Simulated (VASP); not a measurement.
Input of a VASP 6.6.1 run:

The input INCAR:

```
SYSTEM = Cr
PREC = Accurate
ENCUT = 520
EDIFF = 1E-6
ISMEAR = -1
SIGMA = 0.1
LREAL = .FALSE.
LASPH = .TRUE.
NELM = 80
ALGO = Normal
ISIF = 2
LWAVE = .FALSE.
LCHARG = .TRUE.
LELF = .TRUE.
LVHAR = .TRUE.
NBANDS = 25
```

The input KPOINTS:

```
regular mesh
0
G
  10 10 16
  0 0 0
```

The input POSCAR:

```
Cr
1.0
    4.1515035880      0.0000000000      0.0000000000
   -2.0757517940      3.5953075711      0.0000000000
    0.0000000000      0.0000000000      2.2300402052
Cr
3
Direct
    1.0000000000      0.0000000000      0.0000000000
    0.3333333333      0.6666666667      0.5000000000
    0.6666666667      0.3333333333      0.5000000000
```

Potentials or basis: VASP PAW LDA potentials, release 64 (Cr_pv).

Command:

```sh
$ cat potpaw_LDA.64/Cr_pv/POTCAR > POTCAR
$ mpirun -np 1 vasp_std > vasp.out
```

Q: What does it give for the pressure?

A: 0.1 GPa.

Q: Predict the band gap on the k mesh.

A: Zero (bands 18 and 19 overlap by 1.02 eV).

Stress tensor (GPa, compression positive):
```
-0.33  0.00  0.00
 0.00 -0.33  0.00
 0.00  0.00  0.81
```

Caveat: the run has no spin polarisation. Spin polarisation is off, so any magnetic state and its effect on volume and gap are missing.

The LDA single point behind this (3 atoms in its input) took 2 min of wall time on one MPI rank of AMD EPYC 7R43 (Zen 3). The host was shared with other jobs, which can slow a run.
